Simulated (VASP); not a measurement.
Here is a VASP 6.6.1 calculation.

File INCAR:

```
  PREC = Accurate
  ENCUT = 400
  EDIFF = 1E-6
  ISMEAR = 0
  SIGMA = 0.05
  LREAL = F
  LASPH = T
  NELM = 120
  ALGO = Normal
  ISIF = 2
  LWAVE = F
  LCHARG = T
  LDIPOL = T
  IDIPOL = 3
  DIPOL = 0.5 0.5 0.437
  GGA = PE
  LELF = T
  LVHAR = T
  LVACPOTAV = T
  NBANDS = 18
  GGA_COMPAT = F
  NELMDL = -8
```

The input KPOINTS:

```
regular mesh
0
Gamma
  12 12 1
```

POSCAR

```
TaS2
1.0
    3.3735620647     -0.0000000003      0.0000000000
   -1.6867810321      2.9215904494      0.0000000000
    0.0000000000      0.0000000000     30.0544336785
Ta S
1 2
Direct
    0.0000000000      0.0000000000      0.4367813741
    0.3333333333      0.6666666667      0.3850991232
    0.3333333333      0.6666666667      0.4884636251
```

Potentials or basis: VASP PAW PBE potentials, release 64 (Ta_pv, S).

Command:

```sh
$ cat potpaw_PBE.64/Ta_pv/POTCAR potpaw_PBE.64/S/POTCAR > POTCAR
$ mpirun -np 1 vasp_std > vasp.out
```

Problem. What does it give for the largest force?

Solution. 0.005 eV/Å.

Problem. What does it give for the band gap on the k mesh?

Solution. Zero (an odd number of electrons rules out a gap without spin polarisation).

Forces in eV/Å, atoms in the order of the input:
```
Ta   0.000  0.000  0.000
S    0.000  0.000 -0.005
S    0.000  0.000  0.005
```

Caveat: spin-orbit coupling is left out, which moves the levels of the heavy elements; an odd number of electrons without spin polarisation forces a metal; a magnetic or distorted state may lie lower.

The PBE single point behind this (3 atoms in its input) took 95 s (wall time) on one MPI rank of Intel Xeon 8481C. The host was shared, so the time is rough.
